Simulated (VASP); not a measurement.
A run of VASP 6.6.1:

Contents of INCAR:

```
PREC     = Accurate       # precision mode
ENCUT    = 520            # plane-wave cutoff, eV
EDIFF    = 1E-6           # SCF threshold, eV
ISMEAR   = 0              # smearing method
SIGMA    = 0.05           # smearing width, eV
LREAL    = Auto         
LASPH    = True           # aspherical terms in the spheres
NELM     = 60             # most SCF steps
ALGO     = Normal         # electronic algorithm
ISIF     = 2              # what is computed and relaxed
LWAVE    = False          # write WAVECAR
LCHARG   = False          # write CHGCAR
GGA      = PE             # functional
IVDW     = 12             # dispersion correction
NBANDS   = 40             # bands
```

Contents of KPOINTS:

```
regular mesh
0
Gamma
  3 3 3
```

File POSCAR:

```
Li
1.0
    6.9800000000      0.0000000000      0.0000000000
    0.0000000000      6.9800000000      0.0000000000
    0.0000000000      0.0000000000      6.9800000000
Li
17
Direct
   -0.0577049096     -0.1188742693     -0.0676275352
    0.4837203441     -0.0089006305      0.0128128105
   -0.0169936908      0.4956158945      0.0080134511
    0.0062335830      0.0224235743      0.5213274113
    0.3072013068      0.3564240873      0.2816486565
    0.5289847812      0.5296014874     -0.0065909353
    0.4584595206      0.0314286713      0.4898082964
    0.7355793159      0.2372950700      0.2521725892
   -0.0183114860      0.4901051005      0.5208274967
    0.2409819843      0.7474328749      0.2729679967
    0.2511232012      0.2565103785      0.7786274218
    0.5365689469      0.4738569226      0.5436179226
    0.7453460556      0.7608149753      0.2745892697
    0.7501754070      0.2219795795      0.7871221208
    0.2579000133      0.7329553137      0.7380271391
    0.6946636594      0.7792585699      0.6930562930
    0.0976816671      0.1120017301      0.1400552050
```

Potentials or basis: VASP PAW PBE potentials, release 64 (Li_sv).

Launch:

```sh
$ cat potpaw_PBE.64/Li_sv/POTCAR > POTCAR
$ mpirun -np 1 vasp_std > vasp.out
```

Hardware: 1 thread of AMD EPYC 7571, on a shared host.

**Question.** Estimate the wall time of this run.

**Answer.** Wall time 12 min on 1 thread of AMD EPYC 7571 (shared host), peak memory 0.37 GiB. Counts: scf iterations 15, k points 14.
